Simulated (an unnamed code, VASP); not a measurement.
One calculation of Ti5Si3, two programs

```
CELL_PARAMETERS angstrom
7.44708 0.00000 0.00000
-3.72354 6.44936 0.00000
0.00000 0.00000 5.11502
ATOMIC_POSITIONS crystal
Ti 0.33333 0.66667 0.00000
Ti 0.66667 0.33333 0.50000
Ti 0.66667 0.33333 0.00000
Ti 0.33333 0.66667 0.50000
Ti 0.25033 0.00000 0.25000
Ti 0.25033 0.25033 0.75000
Ti 0.00000 0.74967 0.75000
Ti 0.00000 0.25033 0.25000
Ti 0.74967 0.74967 0.25000
Ti 0.74967 0.00000 0.75000
Si 0.60784 0.00000 0.25000
Si 0.60784 0.60784 0.75000
Si 0.00000 0.39216 0.75000
Si 0.00000 0.60784 0.25000
Si 0.39216 0.39216 0.25000
Si 0.39216 0.00000 0.75000
```

Alike in both runs: task single point; functional r2SCAN; k mesh 3 × 3 × 4; occupations gaussian, width 0.1 eV; no spin polarisation.

|  | VASP | unnamed code |
| --- | --- | --- |
| version | VASP 6.6.1 | unnamed code |
| potentials or method | VASP PAW PBE potentials, release 64 (Ti_sv, Si) | scalar-relativistic, plane waves, PAW |
| plane-wave cutoff (eV) | 550 | 500 |
| valence electrons in the cell | 144 | 144 |

```tsv
	VASP	unnamed code	unnamed code less VASP
gap on the k mesh at the Fermi level (eV)	none	none	-
pressure (GPa)	0.3	0.0	-0.37
traceless stress, the component that is largest in VASP (GPa)	-0.11	-0.14	-0.025
rms of the force components (eV/Å)	0.025	0.021	-0.0040
```

VASP's potentials were made for PBE, not for r2SCAN. Atom by atom the forces differ by 0.005 eV/Å (rms over components). A gap of «none» marks a metal or a gap that the smearing closes.

Run times:

- unnamed code: 5.5 s of wall time on 8 threads of an Arm Neoverse V2, started by `dft run input.yaml --threads 8 --pin off --max-ram 22528MiB --backend cpu --events-out ev --progress --plain --runs-dir out`.

Each time is that of a single run on a shared host, so it is rough. A run may also have computed things that aren't shown. The unnamed code was a development build.
